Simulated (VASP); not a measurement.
Runs of VASP 6.6.1 on As. The structure is that of space group Cmce (No. 64), or close to it. The cells are those of the table. 

```csv
level,potentials or basis,cell,gap on the mesh (eV),pressure (GPa),largest force (eV/Å)
PBE,"VASP PAW PBE potentials, release 64 (As_d)","a = 5.795, b = 5.795, c = 4.470 Å, angles 90.0, 90.0, 143.3°, 4 atoms",-,3.1,0.13
LDA,"VASP PAW LDA potentials, release 64 (As_d)","a = 5.677, b = 5.677, c = 4.379 Å, angles 90.0, 90.0, 143.3°, 4 atoms",none,(a),0.44
PBE,"VASP PAW PBE potentials, release 64 (As_d)","a = 5.871, b = 5.871, c = 4.529 Å, angles 90.0, 90.0, 143.3°, 4 atoms",-,0.4,0.25
LDA,"VASP PAW LDA potentials, release 64 (As_d)","a = 5.756, b = 5.756, c = 4.440 Å, angles 90.0, 90.0, 143.3°, 4 atoms",none,-0.2,0.14
```

Alike in all rows: task single point; no spin polarisation; k mesh 8 × 8 × 6; cutoff (eV) 510; smearing fermi-dirac 0.05 eV.

Q: Estimate the missing entries.

A: (a) 3.2.

Caveats: the cell stands under pressure (at least some runs).

A k mesh can miss the band edges, and the runs leave out spin-orbit coupling on As.

A gap of «none» marks levels without a gap at the run's occupations.

Wall-clock times with 4 atoms in the input: LDA single point (2 runs), 1.8 to 4.4 min each; PBE single point (2 runs), 3.6 to 4.5 min each. They ran on one MPI rank of various AMD EPYC and Intel Xeon processors. Launch command: `mpirun -np 1 vasp_std > vasp.out`. Each time covers all that its run computed. The hosts were shared, so the times are rough.
